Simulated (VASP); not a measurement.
# SiGe3Pt (P3m1) in VASP: further runs, part 2 of 2

VASP 6.6.1. Earlier steps stand in the parts before.

## (3) Relaxation of cell and atoms, PBE

This run uses another cell than the first one, of 19.40 Å³/atom.

The input, INCAR:

```
SYSTEM = SiGe3Pt
PREC = Accurate
ENCUT = 600
EDIFF = 1E-7
ISMEAR = 0
SIGMA = 0.2
LREAL = .False.
LASPH = .True.
NELM = 100
ALGO = Normal
ISIF = 3
LWAVE = .False.
LCHARG = .False.
GGA = PE
IBRION = 2
NSW = 36
EDIFFG = -0.08
```

The input, KPOINTS:

```
Automatic mesh
0
Gamma
  5 5 3
  0 0 0
```

The input, POSCAR:

```
SiGe3Pt
1.0
    4.0000000000      0.0000000000      0.0000000000
   -2.0000000000      3.4641016200      0.0000000000
    0.0000000000      0.0000000000      7.0000000000
Si Ge Pt
1 3 1
Direct
    0.0000000000      0.0000000000      0.4550000000
    0.6666666700      0.3333333300      0.5450000000
    0.6666666700      0.3333333300      0.8800000000
    0.0000000000      0.0000000000      0.1200000000
    0.3333333300      0.6666666700      0.0000000000
```

Potentials or basis: VASP PAW PBE potentials, release 64 (Si, Ge_d, Pt).

The run is started by

```
$ cat potpaw_PBE.64/Si/POTCAR potpaw_PBE.64/Ge_d/POTCAR potpaw_PBE.64/Pt/POTCAR > POTCAR
$ mpirun -np 1 vasp_std > vasp.out
```

OUTCAR:

```text
SYSTEM = SiGe3Pt
   PREC = Accurate
   ENCUT = 600
   EDIFF = 1E-7
   ISMEAR = 0
   LREAL = .False.
   LASPH = .True.
   NELM = 100
   ISIF = 3
   GGA = PE
   IBRION = 2
   NSW = 36
   EDIFFG = -0.08

 ion  position               nearest neighbor table
   1  0.000  0.000  0.455-   4 2.35   2 2.39   2 2.39   2 2.39
   2  0.667  0.333  0.545-   3 2.35   1 2.39   1 2.39   1 2.39
   3  0.667  0.333  0.880-   2 2.35   5 2.46   5 2.46   5 2.46   4 2.86   4 2.86   4 2.86
   4  0.000  0.000  0.120-   1 2.35   5 2.46   5 2.46   5 2.46   3 2.86   3 2.86   3 2.86
   5  0.333  0.667  0.000-   4 2.46   3 2.46   3 2.46   4 2.46   4 2.46   3 2.46

  LATTYP: Found a hexagonal cell.
 ALAT       =     4.0000000000
 C/A-ratio  =     1.7500000000

  Lattice vectors:

 A1 = (   4.0000000000,   0.0000000000,   0.0000000000)
 A2 = (  -2.0000000000,   3.4641016200,   0.0000000000)
[... 723 lines left out ...]
  energy  without entropy=      -25.4011885394  energy(sigma->0) =      -25.42738277

[... ionic steps 4 to 12 ...]

--------------------------------------- Ionic step       13  -------------------------------------------

 number of electron      56.0000002 magnetization

------------------------ aborting loop because EDIFF is reached ----------------------------------------
[... 73 lines left out ...]
--------------------------------------- Ionic step       15  -------------------------------------------

 number of electron      56.0000000 magnetization

 Free energy of the ion-electron system (eV)
  ---------------------------------------------------
  ext. energy  EPLUGINS =         0.00000000
  ---------------------------------------------------
  free energy    TOTEN  =       -25.49708405 eV

  energy without entropy =      -25.43642169  energy(sigma->0) =      -25.46675287

 E-fermi :   5.5211     XC(G=0): -10.0994

 val. band max:        5.5095865072   @ k =   0.4000   0.2000   0.0000
 cond. band min:       5.5246354377   @ k =   0.4000   0.2000   0.3333
 fundamental gap:      0.0150489305
 Fermi energy:         5.5211044653

 k-point     1 :       0.0000    0.0000    0.0000
  band No.  band energies     occupation
      1     -19.2720      2.00000
      2     -19.2034      2.00000
      3     -19.2034      2.00000
      4     -19.1564      2.00000
      5     -19.1564      2.00000
      6     -19.1514      2.00000
[... 453 lines left out ...]
  FREE ENERGIE OF THE ION-ELECTRON SYSTEM (eV)
  ---------------------------------------------------
  free  energy   TOTEN  =       -25.4970840536 eV

  energy  without entropy=      -25.4364216945  energy(sigma->0) =      -25.46675287

 reached required accuracy - stopping structural energy minimisation
```

CONTCAR:

```text
SiGe3Pt
   1.00000000000000
     4.0642612870506207   -0.0000000000000000   -0.0000000000000000
    -2.0321306435253104    3.5197535272818001    0.0000000000000000
    -0.0000000000000000    0.0000000000000000    7.6040686355391411
  Si              Ge              Pt
     1     3     1
Direct
     0.0000000000000000    0.0000000000000000    0.4484683818552283
     0.6666666699999979    0.3333333300000021    0.5442868684651017
     0.6666666699999979    0.3333333300000021    0.8808260313434775
     0.0000000000000000    0.0000000000000000    0.1243206761736986
     0.3333333300000021    0.6666666699999979    0.0020980421624939

  0.00000000E+00  0.00000000E+00  0.00000000E+00
  0.00000000E+00  0.00000000E+00  0.00000000E+00
  0.00000000E+00  0.00000000E+00  0.00000000E+00
  0.00000000E+00  0.00000000E+00  0.00000000E+00
  0.00000000E+00  0.00000000E+00  0.00000000E+00
```

It took 4.3 min on 1 thread of Intel Xeon 6975P-C (Granite Rapids), shared host; peak memory 0.26 GiB.

Results:

```
Free energy                           : -25.4971 eV
Relaxed volume                        : 21.76 Å³/atom
Relaxed cell                          : a = 4.064 Å, b = 4.064 Å, c = 7.604 Å, α = 90.00°, β = 90.00°, γ = 120.00°
Space group after relaxing (to 0.1 Å) : P3m1 (No. 156)
Energy gained by relaxing             : 87.9 meV/atom
Ionic steps                           : 15
Pressure after relaxing               : 0.0 GPa
Largest force after relaxing          : 0.059 eV/Å
Band gap on the k mesh                : zero (bands 28 and 29 overlap by 1.89 eV)
```

Forces in eV/Å, atoms in the order of the input:
```
Si   0.000  0.000 -0.017
Ge   0.000  0.000  0.001
Ge   0.000  0.000 -0.010
Ge   0.000  0.000  0.059
Pt   0.000  0.000 -0.033
```

Step by step:
| step | energy change (eV) | largest force (eV/Å) | pressure (GPa) | volume (Å³) |
| --- | --- | --- | --- | --- |
| 1 | 0.0000 | 0.7201 | 11.69 | 96.99 |
| 2 | -0.2099 | 0.4472 | -5.96 | 118.23 |
| 3 | -0.3962 | 0.4199 | -0.36 | 108.65 |
| 4 | -0.4161 | 0.2618 | 0.17 | 108.59 |
| 5 | -0.4162 | 0.2705 | 0.19 | 108.59 |
| 6 | -0.4219 | 0.1979 | -0.07 | 108.95 |
| 7 | -0.4299 | 0.1412 | -0.84 | 110.03 |
| 8 | -0.4330 | 0.1669 | -0.60 | 109.74 |
| 9 | -0.4347 | 0.2004 | -0.26 | 109.36 |
| 10 | -0.4348 | 0.2069 | -0.19 | 109.29 |
| 11 | -0.4361 | 0.1864 | -0.13 | 109.15 |
| 12 | -0.4386 | 0.1227 | 0.12 | 108.73 |
| 13 | -0.4367 | 0.1781 | 0.64 | 107.89 |
| 14 | -0.4390 | 0.0971 | 0.29 | 108.48 |
| 15 | -0.4397 | 0.0589 | -0.03 | 108.78 |

Final structure:
```yaml
crystal:
  lattice:
    - [4.06426, 0.00000, 0.00000]
    - [-2.03213, 3.51975, 0.00000]
    - [0.00000, 0.00000, 7.60407]
  atoms:
    - { symbol: Si, position: [0.00000, 0.00000, 0.44847] }
    - { symbol: Ge, position: [0.66667, 0.33333, 0.54429] }
    - { symbol: Ge, position: [0.66667, 0.33333, 0.88083] }
    - { symbol: Ge, position: [0.00000, 0.00000, 0.12432] }
    - { symbol: Pt, position: [0.33333, 0.66667, 0.00210] }
```

Caveat: the k points lie up to 0.36 Å⁻¹ apart in the final cell, too coarse for converged energies and pressures of a metal; spin-orbit coupling is left out, which moves the levels of the heavy elements; the relaxation stopped at a loose force limit of 0.08 eV/Å, so its end isn't a converged minimum.

## (4) Single point, PBE

This run uses another cell than the first one, of 21.77 Å³/atom.

The input, INCAR:

```
PREC     = Accurate       # precision mode
ENCUT    = 520            # plane-wave cutoff, eV
EDIFF    = 1E-6           # SCF threshold, eV
ISMEAR   = 0              # smearing method
SIGMA    = 0.1            # smearing width, eV
LREAL    = False          # projectors in reciprocal space
LASPH    = True           # aspherical terms in the spheres
NELM     = 60             # most SCF steps
ALGO     = Normal         # electronic algorithm
ISIF     = 2              # what is computed and relaxed
LWAVE    = False          # write WAVECAR
LCHARG   = False          # write CHGCAR
GGA      = PE             # functional
NBANDS   = 36             # bands
```

The input, KPOINTS:

```
Automatic mesh
0
Gamma
  12 12 4
```

The input, POSCAR:

```
SiGe3Pt
1.0
    4.0577097476      0.0000000000      0.0000000000
   -2.0288548738      3.5140797226      0.0000000000
    0.0000000000      0.0000000000      7.6341892759
Si Ge Pt
1 3 1
Direct
    0.0000000000      0.0000000000      0.4483480321
    0.6666666667      0.3333333333      0.5446581327
    0.6666666667      0.3333333333      0.8798630539
    0.0000000000      0.0000000000      0.1257615055
    0.3333333333      0.6666666667      0.0013692758
```

The run is started by

```
$ cat potpaw_PBE.64/Si/POTCAR potpaw_PBE.64/Ge_d/POTCAR potpaw_PBE.64/Pt/POTCAR > POTCAR
$ mpirun -np 1 vasp_std > vasp.out
```

Run time: 1.9 min. Hardware: 1 thread of Intel Xeon 6975P-C (Granite Rapids), shared host; peak memory 0.38 GiB.

Results (log left out):

```yaml
Free_energy: -25.5304 eV
Pressure: 0.0 GPa
Largest_force: 0.008 eV/Å
Band_gap_on_the_k_mesh: zero (bands 28 and 29 overlap by 2.40 eV)
```

Forces in eV/Å, atoms in the order of the input:
```
Si   0.000  0.000  0.002
Ge   0.000  0.000 -0.002
Ge   0.000  0.000 -0.008
Ge   0.000  0.000  0.007
Pt   0.000  0.000  0.001
```

Levels at points of the mesh, in eV from the Fermi level:
```csv
k point,band 26,band 27,band 28,band 29,band 30,band 31
"(0.00, 0.00, 0.00)",-0.98,-0.64,0.48,1.53,1.53,3.07
"(0.50, 0.00, 0.00)",-2.58,-2.48,-0.98,0.75,1.21,1.79
"(0.00, 0.00, 0.50)",-1.07,0.63,1.31,2.13,2.13,2.76
"(0.50, 0.00, 0.50)",-2.26,-1.63,-1.40,-1.09,1.31,1.38
```

Caveat: spin-orbit coupling is left out, which moves the levels of the heavy elements.

## (5) Overview

| task | cell | k mesh | cutoff (eV) | smearing | gap on the mesh (eV) | pressure (GPa) | largest force (eV/Å) |
| --- | --- | --- | --- | --- | --- | --- | --- |
| single point | a = 4.053, b = 4.053, c = 7.636 Å, angles 90.0, 90.0, 120.0°, 5 atoms, atomic positions A | 5 × 5 × 3 | 520 | gaussian 0.2 eV | none | 0.1 | 0.07 |
| relaxation of cell and atoms | relaxed from a = 4.000, b = 4.000, c = 7.000 Å, angles 90.0, 90.0, 120.0°, 5 atoms, atomic positions B | 5 × 5 × 3 | 600 | gaussian 0.2 eV | none | 0.0 | 0.06 |
| single point | a = 4.058, b = 4.058, c = 7.634 Å, angles 90.0, 90.0, 120.0°, 5 atoms, atomic positions C | 12 × 12 × 4 | 520 | gaussian 0.1 eV | none | 0.0 | 0.01 |

Alike in all rows: level PBE; potentials or basis VASP PAW PBE potentials, release 64 (Si, Ge_d, Pt); no spin polarisation.

Caveats: some runs use coarse meshes; spin-orbit coupling is left out, which moves the levels of the heavy elements; the relaxation stopped at a loose force limit of 0.08 eV/Å, so its end isn't a converged minimum (at least some runs).

Absolute energies hang on the potentials; compare differences alone.

The gap in the log of VASP goes by the Fermi energy; the results here count the filled bands.